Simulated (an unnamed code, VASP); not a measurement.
## CdO: VASP beside the unnamed code

The input INCAR:

```
  PREC = Accurate
  ENCUT = 700
  EDIFF = 1E-6
  ISMEAR = 0
  SIGMA = 0.1
  LREAL = F
  LASPH = T
  NELM = 120
  ALGO = Normal
  ISIF = 2
  LWAVE = F
  LCHARG = T
  GGA = CA
  LELF = T
  LVHAR = T
  NBANDS = 20
  GGA_COMPAT = F
```

Contents of KPOINTS:

```
regular mesh
0
Gamma
  16 16 16
```

Contents of POSCAR:

```
CdO
1.0
    0.0000000000      2.3171316566      2.3171316566
    2.3171316566      0.0000000000      2.3171316566
    2.3171316566      2.3171316566      0.0000000000
Cd O
1 1
Direct
    0.0000000000      0.0000000000      0.0000000000
    0.5000000000      0.5000000000      0.5000000000
```

Input for the unnamed code:

```yaml
crystal:
  lattice:
    - [0.0, 2.3171316566, 2.3171316566]
    - [2.3171316566, 0.0, 2.3171316566]
    - [2.3171316566, 2.3171316566, 0.0]
  atoms:
    - { symbol: Cd, position: [0.0, 0.0, 0.0] }
    - { symbol: O, position: [0.5, 0.5, 0.5] }
basis:
  ecutwfc: 420
kpoints:
  mp_grid: { grid: [16, 16, 16] }
  band_path:
    path:
      - [[0.0, 0.0, 0.0], [0.5, 0.0, 0.5], [0.625, 0.25, 0.625]]
      - [[0.375, 0.375, 0.75], [0.0, 0.0, 0.0], [0.5, 0.5, 0.5], [0.5, 0.25, 0.75], [0.5, 0.0, 0.5]]
    npoints: 10
hamiltonian:
  xc: lda
scf:
  occupations: { method: gaussian, width: 0.1 }
  n_extra_bands: 7
output:
  forces: true
  stress: true
  eigenvalues: true
  dos: { projected: false, de: 0.02, nscf_kmesh: { grid: [24, 24, 24] } }
  write_density: true
  write_potential: true
  elf: true
  volumetric_format: npy
```

Alike in both runs: task single point; functional LDA; k mesh 16 × 16 × 16; occupations gaussian, width 0.1 eV; no spin polarisation.

|  | VASP | unnamed code |
| --- | --- | --- |
| version | VASP 6.6.1 | unnamed code |
| potentials or method | VASP PAW LDA potentials, release 64 (Cd_sv_GW, O) | scalar-relativistic, plane waves, PAW |
| plane-wave cutoff (eV) | 700 | 420 |
| valence electrons in the cell | 26 | 26 |

```tsv
	VASP	unnamed code	unnamed code less VASP
gap on the k mesh at the Fermi level (eV)	none	none	-
pressure (GPa)	0.2	0.0	-0.18
```

LDA's correlation is that of Perdew and Zunger in VASP and of Perdew and Wang (1992) in the unnamed code. A gap of «none» marks a metal or a gap that the smearing closes.

How long it took:

|  | VASP | unnamed code |
| --- | --- | --- |
| wall time | not given | 2.7 s |
| run on | 1 core | 4 threads |
| processor | Intel Xeon Platinum 8488C (Sapphire Rapids) | Intel Xeon at 2.7 GHz |
| launch command | `mpirun -np 1 vasp_std > vasp.out` | `dft run input.yaml --threads 4 --pin off --max-ram 8192MiB --backend cpu --events-out ev --progress --plain --runs-dir out` |

Each time is that of a single run on a host shared with other jobs, which can slow it. A time includes anything else that the run computed. The unnamed code was a development build.
